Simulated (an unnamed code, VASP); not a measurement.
# ZrS2 in VASP and in the unnamed code

File INCAR:

```
SYSTEM = ZrS2
  PREC = Accurate
  ENCUT = 400
  EDIFF = 1E-6
  ISMEAR = 0
  SIGMA = 0.04
  LREAL = .FALSE.
  LASPH = .TRUE.
  NELM = 120
  ALGO = Normal
  ISIF = 2
  LWAVE = .FALSE.
  LCHARG = .FALSE.
  LDIPOL = .TRUE.
  IDIPOL = 3
  DIPOL = 0.5 0.5 0.633
  GGA = PE
  IVDW = 13
  NBANDS = 19
  GGA_COMPAT = .FALSE.
  NELMDL = -8
```

KPOINTS

```
Automatic mesh
0
G
  12 12 1
  0 0 0
```

The input POSCAR:

```
ZrS2
1.0
    3.6412541697      0.0000000000      0.0000000000
   -1.8206270848      3.1534186126      0.0000000000
    0.0000000000      0.0000000000     23.9800000000
S Zr
2 1
Direct
    0.6666666667      0.3333333333      0.5720551550
    0.3333333333      0.6666666667      0.6937958514
    0.0000000000      0.0000000000      0.6328804325
```

Input for the unnamed code:

```yaml
crystal:
  lattice:
    - [3.6412541697, 0.0, 0.0]
    - [-1.8206270848, 3.1534186126, 0.0]
    - [0.0, 0.0, 23.98]
  atoms:
    - { symbol: S, position: [0.6666666667, 0.3333333333, 0.572055155] }
    - { symbol: Zr, position: [0.0, 0.0, 0.6328804325] }
    - { symbol: S, position: [0.3333333333, 0.6666666667, 0.6937958514] }
basis:
  ecutwfc: 420
kpoints:
  mp_grid: { grid: [12, 12, 1] }
hamiltonian:
  xc: pbe
  dispersion: d4
  pseudopotentials: { kind: paw, paw: { folder: soft_1 } }
scf:
  occupations: { method: gaussian, width: 0.04 }
  n_extra_bands: 7
  max_iter: 160
output:
  forces: true
  eigenvalues: true
  write_density: true
  write_potential: true
  elf: true
  volumetric_format: npy
efield:
  axis: 3
  dipole_correction: true
```

Alike in both runs: task single point; functional PBE; dispersion D4; k mesh 12 × 12 × 1; occupations gaussian, width 0.04 eV; no spin polarisation.

|  | VASP | unnamed code |
| --- | --- | --- |
| version | VASP 6.6.1 | unnamed code |
| potentials or method | VASP PAW PBE potentials, release 64 (S, Zr_sv) | scalar-relativistic, plane waves, PAW |
| plane-wave cutoff (eV) | 400 | 420 |
| valence electrons in the cell | 24 | 24 |

```csv
,VASP,unnamed code,unnamed code less VASP
gap on the k mesh at the Fermi level (eV),1.09,1.09,+0.003
least direct gap on the mesh (eV),1.68,1.68,-0.005
rms of the force components (eV/Å),0.010,0.008,-0.0016
```

Run times:

|  | VASP | unnamed code |
| --- | --- | --- |
| wall time | not given | 8.8 s |
| run on | 1 core | 2 threads |
| processor | Intel Xeon 8259CL | Intel Xeon Platinum 8488C (Sapphire Rapids) |
| launch command | `mpirun -np 1 vasp_std > vasp.out` | `dft run input.yaml --threads 2 --pin off --max-ram 5120MiB --backend cpu --events-out ev --progress --plain --runs-dir out` |

Each time is that of a single run on a shared host, so it is rough. A time includes anything else that the run computed. The unnamed code was a development build. These times show the scale of the cost.
